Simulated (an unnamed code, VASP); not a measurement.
**Two plane-wave programs on Si4C**

```xyz
5
Lattice="5.1455 0.0000 0.0000 -2.5728 4.4561 0.0000 0.0000 0.0000 3.5429" Properties=species:S:1:pos:R:3 pbc="T T T"
Si    0.0000    0.0000    0.0000
Si    2.5728    0.0000    0.0000
Si   -1.2864    2.2281    0.0000
Si    1.2864    2.2281    0.0000
C     0.0000    0.0000    1.7714
```

Alike in both runs: functional PBE; k mesh 12 × 12 × 10; occupations gaussian, width 0.1 eV; no spin polarisation.

The unnamed code relaxed the structure, and its values are those at the end. VASP's run is a single point on that final structure, the one shown.

|  | VASP | unnamed code |
| --- | --- | --- |
| version | VASP 6.6.1 | unnamed code |
| potentials or method | VASP PAW PBE potentials, release 64 (Si, C) | scalar-relativistic, plane waves, PAW |
| plane-wave cutoff (eV) | 520 | 420 |
| valence electrons in the cell | 20 | 20 |

```csv
,VASP,unnamed code,unnamed code less VASP
gap on the k mesh at the Fermi level (eV),none,none,-
pressure (GPa),-0.1,0.0,+0.07
```

A gap of «none» marks a metal or a gap that the smearing closes.

Time and hardware:

- unnamed code: 88 s of wall time on 1 thread of an AMD EPYC (Zen 3), started by `dft run input.yaml --threads 1 --pin off --max-ram 2560MiB --backend cpu --events-out ev --progress --plain --runs-dir out`.

Each time is that of a single run on a shared host, so it is rough. The unnamed code's time covers its whole relaxation, of 6 steps. The unnamed code was a development build.
